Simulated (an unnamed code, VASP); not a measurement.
One calculation of CuO, two programs

INCAR

```
SYSTEM = CuO
  PREC = Accurate
  ENCUT = 520
  EDIFF = 1E-7
  ISMEAR = 0
  SIGMA = 0.1
  LREAL = .FALSE.
  LASPH = .TRUE.
  NELM = 100
  ALGO = Fast
  ISIF = 2
  LWAVE = .FALSE.
  LCHARG = .FALSE.
  GGA = PE
  NBANDS = 25
```

The input KPOINTS:

```
Automatic mesh
0
G
  18 18 18
  0 0 0
```

File POSCAR:

```
CuO
1.0
    1.5994562714      0.9234465089      5.9891604611
   -1.5994562714      0.9234465089      5.9891604611
    0.0000000000     -1.8468930177      5.9891604611
Cu O
2 2
Direct
    0.0000000000      0.0000000000      0.0000000000
    0.5000000000      0.5000000000      0.5000000000
    0.1061648437      0.1061648437      0.1061648437
    0.8938351563      0.8938351563      0.8938351563
```

Input for the unnamed code:

```yaml
crystal:
  lattice:
    - [1.5994562714, 0.9234465089, 5.9891604611]
    - [-1.5994562714, 0.9234465089, 5.9891604611]
    - [0.0, -1.8468930177, 5.9891604611]
  atoms:
    - { symbol: Cu, position: [0.0, 0.0, 0.0] }
    - { symbol: Cu, position: [0.5, 0.5, 0.5] }
    - { symbol: O, position: [0.1061648437, 0.1061648437, 0.1061648437] }
    - { symbol: O, position: [0.8938351563, 0.8938351563, 0.8938351563] }
basis:
  ecutwfc: 420
kpoints:
  mp_grid: { grid: [18, 18, 18] }
hamiltonian:
  xc: pbe
scf:
  occupations: { method: gaussian, width: 0.1 }
  lower_state_search: "off"
output:
  forces: true
  stress: true
  eigenvalues: true
```

Alike in both runs: task single point; functional PBE; k mesh 18 × 18 × 18; occupations gaussian, width 0.1 eV; no spin polarisation.

|  | VASP | unnamed code |
| --- | --- | --- |
| version | VASP 6.6.1 | unnamed code |
| potentials or method | VASP PAW PBE potentials, release 64 (Cu, O) | scalar-relativistic, plane waves, PAW |
| plane-wave cutoff (eV) | 520 | 420 |
| valence electrons in the cell | 34 | 50 |

```csv
,VASP,unnamed code,unnamed code less VASP
gap on the k mesh at the Fermi level (eV),none,none,-
pressure (GPa),-16.2,-16.6,-0.43
"traceless stress, the component that is largest in VASP (GPa)",-8.73,-9.28,-0.545
rms of the force components (eV/Å),0.075,0.088,+0.0131
```

Atom by atom the forces differ by 0.013 eV/Å (rms over components). A gap of «none» marks a metal or a gap that the smearing closes. VASP's potentials hold 34 valence electrons a cell and the unnamed code's 50, so a difference there can come from the potentials and not from the codes.

Run times:

- unnamed code: 46 s of wall time on 1 thread of an Arm Neoverse V1, started by `dft run input.yaml --threads 1 --pin off --max-ram 2560MiB --backend cpu --events-out ev --progress --plain --runs-dir out`.

Each time is that of a single run on a host shared with other jobs, which can slow it. A run may also have computed things that aren't shown. The unnamed code was a development build.
